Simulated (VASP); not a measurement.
Crystal: ZrNb2N4.

```
Zr Nb N
1.0
    -2.93336    2.93336    2.34004
     2.93336   -2.93336    2.34004
     2.93336    2.93336   -2.34004
Zr Nb N
1 2 4
Cartesian
  0.0000 0.0000 0.0000
  0.0000 2.9334 1.1700
  2.9334 0.0000 1.1700
  1.7651 1.7651 0.0000
  1.1682 1.1682 2.3400
  1.1682 -1.1682 2.3400
  -1.1682 1.1682 2.3400
```

The cell was generated, and may not be a known phase.

- Program: VASP 6.6.1
- Task: relaxation of cell and atoms
- Functional: PBE
- Potentials or basis: VASP PAW PBE potentials, release 64 (Zr_sv, Nb_sv, N)
- Cutoff: 600 eV
- k mesh: 3 × 3 × 3
- Occupations: gaussian, width 0.15 eV
- Spin: no spin polarisation

At the start: pressure -6.3 GPa; volume 11.51 Å³/atom.

Task: Where does the relaxation end?

Result: Over 11 steps the energy falls by 553.2 meV/atom and the volume is 11.50 Å³/atom (-0.1 %); space group I4/mmm (No. 139, to 0.1 Å) before and after.

Step by step:
```csv
step,energy change (eV),largest force (eV/Å),pressure (GPa),volume (Å³)
1,0.0000,1.8980,-6.26,80.54
2,-2.7529,2.6798,10.52,74.37
3,-2.3066,1.4774,29.74,71.20
4,-2.7818,2.4620,15.07,73.46
5,-3.3941,0.4982,-0.32,82.25
6,-3.5494,0.5353,2.74,79.44
7,-3.8327,0.4350,-4.45,81.81
8,-3.8482,0.4557,-3.52,81.41
9,-3.8380,0.3429,5.11,79.07
10,-3.8704,0.1032,0.23,80.34
11,-3.8724,0.0048,0.22,80.49
```

Final structure:
```yaml
crystal:
  lattice:
    - [-2.73114, 2.73114, 2.69785]
    - [2.73114, -2.73114, 2.69785]
    - [2.73114, 2.73114, -2.69785]
  atoms:
    - { symbol: Zr, position: [0.00000, 0.00000, 0.00000] }
    - { symbol: Nb, position: [0.75000, 0.25000, 0.50000] }
    - { symbol: Nb, position: [0.25000, 0.75000, 0.50000] }
    - { symbol: N, position: [0.26787, 0.26787, 0.53575] }
    - { symbol: N, position: [0.73213, 0.73213, 0.46425] }
    - { symbol: N, position: [0.26787, 0.73213, 0.00000] }
    - { symbol: N, position: [0.73213, 0.26787, 0.00000] }
```

Caveat: the k points lie up to 0.55 Å⁻¹ apart in the final cell.

Timing: the PBE cell relaxation behind this (7 atoms in its input) needed 9.3 min (wall time) on one MPI rank of Intel Xeon 8481C. Launch command: `mpirun -np 1 vasp_std > vasp.out`. The host was shared, so the time is rough.
